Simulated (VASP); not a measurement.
# GaAs (P1) in VASP: single point with PBE

Aim: the single point of GaAs with PBE.

Everything below comes from runs of VASP 6.6.1. Logs are shortened: lines on timing, memory, paths and dates and some standing lists are left out, and cuts for length are marked.

## Step 1: The cell of the first run

The typed cell holds 2 atoms: a = 4.035 Å, b = 4.149 Å, c = 4.058 Å, α = 60.22°, β = 60.33°, γ = 60.08°.

## Step 2: Single point, PBE (atoms moved at random and the cell strained at random)

File INCAR:

```
SYSTEM = GaAs
PREC = Accurate
ENCUT = 500
EDIFF = 1E-6
ISMEAR = 0
SIGMA = 0.03
LREAL = .FALSE.
LASPH = .TRUE.
NELM = 120
ALGO = Normal
ISIF = 2
LWAVE = .FALSE.
LCHARG = .TRUE.
GGA = PE
LELF = .TRUE.
LVHAR = .TRUE.
NBANDS = 16
GGA_COMPAT = .FALSE.
```

File KPOINTS:

```
Automatic mesh
0
G
  10 10 10
  0 0 0
```

File POSCAR:

```
GaAs
1.0
    0.0149816184      2.8317352951      2.8742408974
    2.9348209803     -0.0433991175      2.9326216333
    2.8918050646      2.8471001153     -0.0003832019
Ga As
1 1
Direct
   -0.0194547537      0.0105663458      0.0206205816
    0.7694547537      0.7394336542      0.7293794184
```

Potentials or basis: VASP PAW PBE potentials, release 64 (Ga_d, As).

Command:

```bash
> cat potpaw_PBE.64/Ga_d/POTCAR potpaw_PBE.64/As/POTCAR > POTCAR
> mpirun -np 1 vasp_std > vasp.out
```

OUTCAR:

```text
SYSTEM = GaAs
   PREC = Accurate
   ENCUT = 500
   EDIFF = 1E-6
   ISMEAR = 0
   LREAL = .FALSE.
   LASPH = .TRUE.
   NELM = 120
   ISIF = 2
   GGA = PE

 ion  position               nearest neighbor table
   1  0.981  0.011  0.021-   2 2.36   2 2.48   2 2.58   2 2.61
   2  0.769  0.739  0.729-   1 2.36   1 2.48   1 2.58   1 2.61

  LATTYP: Found a triclinic cell.
 ALAT       =     7.0524072050
 B/A-ratio  =     0.5754264877
 C/A-ratio  =     0.8235248570
 COS(alpha) =     0.0000769909
 COS(beta)  =     0.4035605450
 COS(gamma) =     0.8676751258

  Lattice vectors:

 A1 = (  -5.7686285108,  -2.8624649355,   2.8750073012)
 A2 = (  -2.8918050646,  -2.8471001153,   0.0003832019)
 A3 = (   0.0579975341,  -0.0587639377,   5.8072457326)

Analysis of symmetry for initial positions (statically):
=====================================================================
 Subroutine PRICEL returns:
 Original cell was already a primitive cell.

 Routine SETGRP: Setting up the symmetry group for a
 triclinic supercell.

 Subroutine GETGRP returns: Found  1 space group operations
 (whereof  1 operations were pure point group operations)
 out of a pool of  2 trial point group operations.

The static configuration has the point symmetry C_1 .

Analysis of symmetry for dynamics (positions and initial velocities):
=====================================================================
 Subroutine PRICEL returns:
 Original cell was already a primitive cell.

 Routine SETGRP: Setting up the symmetry group for a
 triclinic supercell.

 Subroutine GETGRP returns: Found  1 space group operations
 (whereof  1 operations were pure point group operations)
 out of a pool of  2 trial point group operations.

The dynamic configuration has the point symmetry C_1 .

 Subroutine INISYM returns: Found  1 space group operations
 (whereof  1 operations are pure point group operations),
 and found     1 'primitive' translations

----------------------------------------------------------------------------------------

                                     Primitive cell

  volume of cell :      48.2699

  direct lattice vectors                    reciprocal lattice vectors
     0.014981618  2.831735295  2.874240897    -0.172974175  0.175713851  0.175704243
     2.934820980 -0.043399118  2.932621633     0.169553535 -0.172193137  0.168762889
     2.891805065  2.847100115 -0.000383202     0.174625243  0.173844205 -0.172183529

  length of vectors
     4.034874219  4.149135731  4.058141908     0.302766252  0.294753779  0.300604309

  position of ions in fractional coordinates (direct lattice)
     0.980545246  0.010566346  0.020620582
     0.769454754  0.739433654  0.729379418

  ion indices of the primitive-cell ions
   primitive index   ion index
                 1           1
                 2           2

----------------------------------------------------------------------------------------

 KPOINTS: Automatic mesh

Automatic generation of k-mesh.
 Grid dimensions read from file:
 generate k-points for:   10   10   10

 Generating k-lattice:

  Cartesian coordinates                     Fractional coordinates (reciprocal lattice)
    -0.017297417  0.017571385  0.017570424     0.100000000 -0.000000000 -0.000000000
     0.016955353 -0.017219314  0.016876289     0.000000000  0.100000000 -0.000000000
     0.017462524  0.017384421 -0.017218353    -0.000000000 -0.000000000  0.100000000

  Length of vectors
     0.030276625  0.029475378  0.030060431

  Shift w.r.t. Gamma in fractional coordinates (k-lattice)
     0.000000000  0.000000000  0.000000000

 Subroutine IBZKPT returns following result:
 ===========================================

 Found    504 irreducible k-points:

 Following reciprocal coordinates:
            Coordinates               Weight
  0.000000  0.000000  0.000000      1.000000
  0.100000 -0.000000  0.000000      2.000000
  0.200000 -0.000000  0.000000      2.000000
  0.300000  0.000000  0.000000      2.000000
  0.400000  0.000000  0.000000      2.000000
  0.500000 -0.000000  0.000000      1.000000
[... 16 lines left out ...]
 -0.400000  0.200000 -0.000000      2.000000
 -0.300000  0.200000 -0.000000      2.000000
 [... further k-points ...]
   k-points           NKPTS =    504   k-points in BZ     NKDIM =    504   number of bands    NBANDS=     16
   number of dos      NEDOS =    301   number of ions     NIONS =      2
   total plane-waves  NPLWV =  27000
   dimension x,y,z NGX =    30 NGY =   30 NGZ =   30
   dimension x,y,z NGXF=    60 NGYF=   60 NGZF=   60
   ions per type =               1   1
   NGX,Y,Z   is equivalent  to a cutoff of  12.36, 12.02, 12.29 a.u.
   NGXF,Y,Z  is equivalent  to a cutoff of  24.72, 24.04, 24.58 a.u.
 SYSTEM =  GaAs
   PREC   = accura    normal or accurate (medium, high low for compatibility)
   ISTART =      0    job   : 0-new  1-cont  2-samecut
   ICHARG =      2    charge: 1-file 2-atom 10-const
   ISPIN  =      1    spin polarized calculation?
   LNONCOLLINEAR =      F non collinear calculations
   LSORBIT =      F    spin-orbit coupling
   LASPH  =      T    aspherical Exc in radial PAW
   ENCUT  =  500.0 eV  36.75 Ry    6.06 a.u.   7.36  7.56  7.40*2*pi/ulx,y,z
   NELM   =    120;   NELMIN=  2; NELMDL= -5     # of ELM steps
   EDIFF  = 0.1E-05   stopping-criterion for ELM
   LREAL  =      F    real-space projection
   EDIFFG = 0.1E-04   stopping-criterion for IOM
   NSW    =      0    number of steps for IOM
   IBRION =     -1    ionic relax: 0-MD 1-quasi-New 2-CG
   NFREE  =      0    steps in history (QN), initial steepest desc. (CG)
   ISIF   =      2    stress and relaxation
   ISYM   =      2    0-nonsym 1-usesym 2-fastsym
   POTIM  = 0.5000    time-step for ionic-motion
   TEBEG  =    0.0;   TEEND  =   0.0 temperature during run
   PSTRESS=    0.0 pullay stress
   NELECT =      18.0000    total number of electrons
   NUPDOWN=      -1.0000    fix difference up-down
   EMIN   =  10.00;   EMAX   =-10.00  energy-range for DOS
   EFERMI =   0.00;   METHOD = LEGACY
   ISMEAR =     0;   SIGMA  =   0.03  broadening in eV -4-tet -1-fermi 0-gaus
   EFERMI_NEDOS =   21; number of points for ismear=-14 and -15
   IALGO  =     38    algorithm
   IMIX   =      4    mixing-type and parameters
     AMIX     =   0.40;   BMIX     =  1.00
     AMIX_MAG =   1.60;   BMIX_MAG =  1.00
  volume/ion in A,a.u.               =      24.13       162.87
  Fermi-wavevector in a.u.,A,eV,Ry     =   1.178348  2.226754 18.891734  1.388503
  Thomas-Fermi vector in A             =   2.314678
   LORBIT       =      0    0 simple, 1 ext, 2 COOP (PROOUT), +10 PAW based schemes
   GGA     = PE    functional components
   LHFCALC =     F    Hartree Fock is set to
   AEXX    =    0.0000 exact exchange contribution
   IVDW    =     0    specifies the selected vdW correction
   LEPSILON=     F    determine dielectric tensor
   LRPA    =     F    only Hartree local field effects (RPA)
 non-spin polarized calculation
 Gauss-broadening in eV      SIGMA  =   0.03
  energy-cutoff  :      500.00
  volume of cell :       48.27
 maximum number of plane-waves:      1251
 NGX is ok and might be reduce to    30
   NGX = 15   NGY = 15   NGZ = 15

 number of electron      17.9999996 magnetization

 Free energy of the ion-electron system (eV)
  ---------------------------------------------------
  ext. energy  EPLUGINS =         0.00000000
  ---------------------------------------------------
  free energy    TOTEN  =        -8.13338422 eV

  energy without entropy =       -8.13334298  energy(sigma->0) =       -8.13336360

 E-fermi :   3.7215     XC(G=0):  -9.2997

 val. band max:        3.6953743666   @ k =  -0.0000   0.1000  -0.0000
 cond. band min:       3.7307810671   @ k =   0.5000  -0.0000   0.0000
 fundamental gap:      0.0354067005
 Fermi energy:         3.7215014652

 k-point     1 :       0.0000    0.0000    0.0000
  band No.  band energies     occupation
      1     -11.4536      2.00000
      2     -11.4249      2.00000
      3     -11.4095      2.00000
      4     -11.3600      2.00000
      5     -11.3574      2.00000
      6      -8.9402      2.00000
[... 8 lines left out ...]
     15      13.1730      0.00000
     16      13.4262      0.00000

 k-point     2 :       0.1000   -0.0000    0.0000
  band No.  band energies     occupation
      1     -11.4557      2.00000
      2     -11.4244      2.00000
      3     -11.4108      2.00000
      4     -11.3600      2.00000
      5     -11.3575      2.00000
      6      -8.8363      2.00000
[... 8 lines left out ...]
     15      12.5927      0.00000
     16      12.8477      0.00000

 k-point     3 :       0.2000   -0.0000    0.0000
  band No.  band energies     occupation
      1     -11.4646      2.00000
      2     -11.4228      2.00000
      3     -11.4113      2.00000
      4     -11.3596      2.00000
      5     -11.3572      2.00000
      6      -8.5397      2.00000
[... 8 lines left out ...]
     15      12.1877      0.00000
     16      12.4441      0.00000

 k-point     4 :       0.3000    0.0000    0.0000
  band No.  band energies     occupation
      1     -11.4789      2.00000
      2     -11.4198      2.00000
      3     -11.4096      2.00000
      4     -11.3586      2.00000
      5     -11.3561      2.00000
      6      -8.1046      2.00000
[... 8 lines left out ...]
     15      12.4923      0.00000
     16      12.9180      0.00000
[... 324 lines left out ...]
 k-point    22 :       0.5000    0.2000   -0.0000
  band No.  band energies     occupation
      1     -11.4988      2.00000
      2     -11.4090      2.00000
      3     -11.3990      2.00000
      4     -11.3621      2.00000
      5     -11.3543      2.00000
      6      -7.2727      2.00000
[... 8 lines left out ...]
     15      14.6079      0.00000
     16      15.3646      0.00000

 k-point    23 :      -0.4000    0.2000   -0.0000
  band No.  band energies     occupation
      1     -11.4978      2.00000
      2     -11.4108      2.00000
      3     -11.3996      2.00000
      4     -11.3595      2.00000
      5     -11.3562      2.00000
      6      -7.2246      2.00000
[... 8 lines left out ...]
     15      13.6327      0.00000
     16      14.2988      0.00000

 k-point    24 :      -0.3000    0.2000   -0.0000
  band No.  band energies     occupation
      1     -11.4902      2.00000
      2     -11.4148      2.00000
      3     -11.4005      2.00000
      4     -11.3603      2.00000
      5     -11.3563      2.00000
      6      -7.5278      2.00000
[... 8 lines left out ...]
     15      13.3048      0.00000
     16      14.7715      0.00000

 [... further k-points ...]

------------------------ aborting loop because EDIFF is reached ----------------------------------------

  FORCE on cell =-STRESS in cart. coord.  units (eV):
  Direction    XX          YY          ZZ          XY          YZ          ZX
  --------------------------------------------------------------------------------------
  -------------------------------------------------------------------------------------
  Total       -0.3168586      0.2004331     -0.0640003      0.6023144     -0.7093269     -0.5795751
  in kB      -10.5171818      6.6527848     -2.1243020     19.9920430    -23.5440077    -19.2372788
  external PRESSURE =      -1.9962330 kB  Pullay stress =       0.0000000 kB

 VOLUME and BASIS-vectors are now :
 -----------------------------------------------------------------------------
  energy-cutoff  :      500.00
  volume of cell :       48.27
      direct lattice vectors                 reciprocal lattice vectors
     0.014981618  2.831735295  2.874240897    -0.172974175  0.175713851  0.175704243
     2.934820980 -0.043399118  2.932621633     0.169553535 -0.172193137  0.168762889
     2.891805065  2.847100115 -0.000383202     0.174625243  0.173844205 -0.172183529

 POSITION                                       TOTAL-FORCE (eV/Angst)
 -----------------------------------------------------------------------------------
      0.10533      2.83489      2.84930        -1.358205     -0.387643      0.574512
      4.29086      4.22342      4.37980         1.358205      0.387643     -0.574512
 -----------------------------------------------------------------------------------
    total drift:                                0.000488     -0.000562     -0.000190

  FREE ENERGIE OF THE ION-ELECTRON SYSTEM (eV)
  ---------------------------------------------------
  free  energy   TOTEN  =        -8.1333842160 eV

  energy  without entropy=       -8.1333429809  energy(sigma->0) =       -8.13336360
```

It took 7 min on 1 thread of Oxide Virtual Turin-like, shared host; peak memory 0.45 GiB.

What came out:

| Item | Value |
| --- | --- |
| Free energy | -8.1334 eV |
| Pressure | -0.2 GPa |
| Largest force | 1.525 eV/Å |
| Band gap on the k mesh | 0.04 eV (least direct gap 0.48 eV) |

Forces in eV/Å, atoms in the order of the input:
```
Ga  -1.358 -0.388  0.575
As   1.358  0.388 -0.575
```

Caveat: the cell differs from its parent crystal (atoms moved at random and the cell strained at random); semilocal functionals underestimate gaps, and a narrow one can read as zero; forces of over 1 eV/Å act on the atoms, so gaps and moduli don't describe the material at rest.
